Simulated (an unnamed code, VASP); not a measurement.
Ga2PN in VASP and in the unnamed code

Contents of INCAR:

```
SYSTEM = Ga2PN
PREC = Accurate
ENCUT = 600
EDIFF = 1E-7
ISMEAR = 0
SIGMA = 0.1
LREAL = .False.
LASPH = .True.
NELM = 120
ALGO = Normal
ISIF = 3
LWAVE = .False.
LCHARG = .False.
GGA = PS
IBRION = 2
NSW = 100
EDIFFG = -0.005
GGA_COMPAT = .False.
NELMIN = 4
```

File KPOINTS:

```
Automatic mesh
0
Gamma
  12 12 12
  0 0 0
```

The input POSCAR:

```
Ga2PN
1.0
    1.7557993200      1.0137112100      5.8182296546
   -1.7557993200      1.0137112100      5.8182296546
    0.0000000000     -2.0274224200      5.8182296546
Ga P N
2 1 1
Direct
    0.0107165287      0.0107165287      0.0107165287
    0.4873167410      0.4873167410      0.4873167410
    0.8764868623      0.8764868623      0.8764868623
    0.3754798680      0.3754798680      0.3754798680
```

Input for the unnamed code:

```yaml
crystal:
  lattice:
    - [1.7557993192, 1.0137112096, 5.8182296489]
    - [-1.7557993192, 1.0137112096, 5.8182296489]
    - [0.0, -2.0274224192, 5.8182296489]
  atoms:
    - { symbol: Ga, position: [0.0107165289, 0.0107165289, 0.0107165289] }
    - { symbol: Ga, position: [0.4873167409, 0.4873167409, 0.4873167409] }
    - { symbol: P, position: [0.8764868623, 0.8764868623, 0.8764868623] }
    - { symbol: "N", position: [0.3754798679, 0.3754798679, 0.3754798679] }
basis:
  ecutwfc: 420
kpoints:
  mp_grid: { grid: [12, 12, 12] }
hamiltonian:
  xc: pbesol
scf:
  occupations: { method: gaussian, width: 0.1 }
output:
  forces: true
  stress: true
  eigenvalues: true
  write_density: true
  write_potential: true
  elf: true
  volumetric_format: npy
relax:
  adjacent_minimum: "off"
  f_tol: 0.005
  max_steps: 80
  cell: { stress_tol: 0.05 }
```

Alike in both runs: task relaxation of cell and atoms; functional PBEsol; k mesh 12 × 12 × 12; occupations gaussian, width 0.1 eV; no spin polarisation.

|  | VASP | unnamed code |
| --- | --- | --- |
| version | VASP 6.6.1 | unnamed code |
| potentials or method | VASP PAW PBE potentials, release 64 (Ga_d, P, N) | scalar-relativistic, plane waves, PAW |
| plane-wave cutoff (eV) | 600 | 420 |
| valence electrons in the cell | 36 | 36 |

```tsv
	VASP	unnamed code	unnamed code less VASP
gap on the k mesh at the Fermi level, each at its own relaxed structure (eV)	none	none	-
relaxed volume (Å³/atom)	15.53	15.55	+0.018
relaxed length of the cell vector where the two differ most in proportion (Å)	6.168	6.171	+0.0029
```

VASP's potentials were made for PBE, not for PBEsol. A gap of «none» marks a metal or a gap that the smearing closes.

Run times:

|  | VASP | unnamed code |
| --- | --- | --- |
| wall time | not given | 65 s |
| run on | 1 core | 4 threads |
| processor | virtual AMD Turin | Intel Xeon at 2.5 GHz (Skylake/Cascade Lake) |
| launch command | `mpirun -np 1 vasp_std > vasp.out` | `dft run input.yaml --threads 4 --pin off --max-ram 12288MiB --backend cpu --events-out ev --progress --plain --runs-dir out` |

Each run was timed once on a host shared with other jobs, which can slow it. The unnamed code's time covers its whole relaxation, of 4 steps. The unnamed code was a development build. These times show the scale of the cost.
